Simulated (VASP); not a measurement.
Write the native input for VASP 6.6.1 that does the following.

* Task: single point
* Functional: PBE
* Potentials or basis: VASP PAW PBE potentials, release 64 (Sn_d, O)
* Cutoff: 600 eV
* k mesh: 6 × 6 × 4
* Occupations: gaussian, width 0.01 eV
* Spin: no spin polarisation
* Dipole correction: no
* Further INCAR settings: ALGO = Normal; EDIFF = 1e-06; NBANDS = 28

The structure of SnO lies in POSCAR:

```
SnO
1.0
    3.8320695660      0.0000000000      0.0000000000
    0.0000000000      3.8320695660      0.0000000000
    0.0000000000      0.0000000000      4.8834524180
Sn O
2 2
Direct
    0.5000000000      0.0000000000      0.2369000000
    0.0000000000      0.5000000000      0.7631000000
    0.0000000000      0.0000000000      0.0000000000
    0.5000000000      0.5000000000      0.0000000000
```

One way to write it, as run:

INCAR

```
  ALGO = Normal
  EDIFF = 1E-6
  ENCUT = 600
  GGA = PE
  GGA_COMPAT = F
  ISIF = 2
  ISMEAR = 0
  LASPH = T
  LCHARG = F
  LREAL = F
  LWAVE = F
  NBANDS = 28
  NELM = 120
  PREC = Accurate
  SIGMA = 0.01
```

KPOINTS

```
k-points
0
Gamma
  6 6 4
```

Potentials or basis: VASP PAW PBE potentials, release 64 (Sn_d, O).

Command:

```console
$ cat potpaw_PBE.64/Sn_d/POTCAR potpaw_PBE.64/O/POTCAR > POTCAR
$ mpirun -np 1 vasp_std > vasp.out
```

It gave:

```json
{"Pressure": "2.4 GPa", "Largest force": "0.209 eV/Å", "Band gap on the k mesh": "0.17 eV (least direct gap 2.02 eV)"}
```

Caveat: semilocal functionals underestimate gaps, and a narrow one can read as zero; spin-orbit coupling is left out, which moves the levels of the heavy elements.

It took 40 s on 1 thread of Intel(R) Xeon(R) Processor (Emerald Rapids), on a shared host, peak memory 0.22 GiB.
